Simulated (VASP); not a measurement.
Write the native input for VASP 6.6.1 that does the following.

- Task: single point
- Functional: PBE
- Dispersion: D3(BJ)
- Potentials or basis: VASP PAW PBE potentials, release 64 (As)
- Cutoff: 400 eV
- k mesh: 12 × 12 × 1
- Occupations: gaussian, width 0.04 eV
- Spin: no spin polarisation
- Dipole correction: yes
- Further INCAR settings: ALGO = Normal; EDIFF = 1e-06; NBANDS = 12; NELMDL = -8

The structure of As lies in POSCAR:

```
As
1.0
    3.7069206755      0.0000000000      0.0000000000
   -1.8534603378      3.2102874748      0.0000000000
    0.0000000000      0.0000000000     22.2200000000
As
2
Direct
    0.0000000000      0.0000000000      0.5926554991
    0.6666666667      0.3333333333      0.6538514972
```

One way to write it, as run:

INCAR

```
SYSTEM = As
PREC = Accurate ; ENCUT = 400
EDIFF = 1E-6 ; ISMEAR = 0
SIGMA = 0.04 ; LREAL = .FALSE.
LASPH = .TRUE. ; NELM = 120
ALGO = Normal ; ISIF = 2
LWAVE = .FALSE. ; LCHARG = .FALSE.
LDIPOL = .TRUE. ; IDIPOL = 3
DIPOL = 0.5 0.5 0.623 ; GGA = PE
IVDW = 12 ; NBANDS = 12
GGA_COMPAT = .FALSE. ; NELMDL = -8
```

KPOINTS

```
Automatic mesh
0
G
  12 12 1
  0 0 0
```

Potentials or basis: VASP PAW PBE potentials, release 64 (As).

Run with:

```sh
$ cat potpaw_PBE.64/As/POTCAR > POTCAR
$ mpirun -np 1 vasp_std > vasp.out
```

Results of the run:

```yaml
Largest_force: 0.107 eV/Å
Band_gap_on_the_k_mesh: 1.59 eV (least direct gap 1.67 eV)
Dispersion_energy_per_atom: -0.196 eV
```

Wall time 66 s on 1 thread of Intel Xeon 8481C (shared host), peak memory 0.29 GiB.
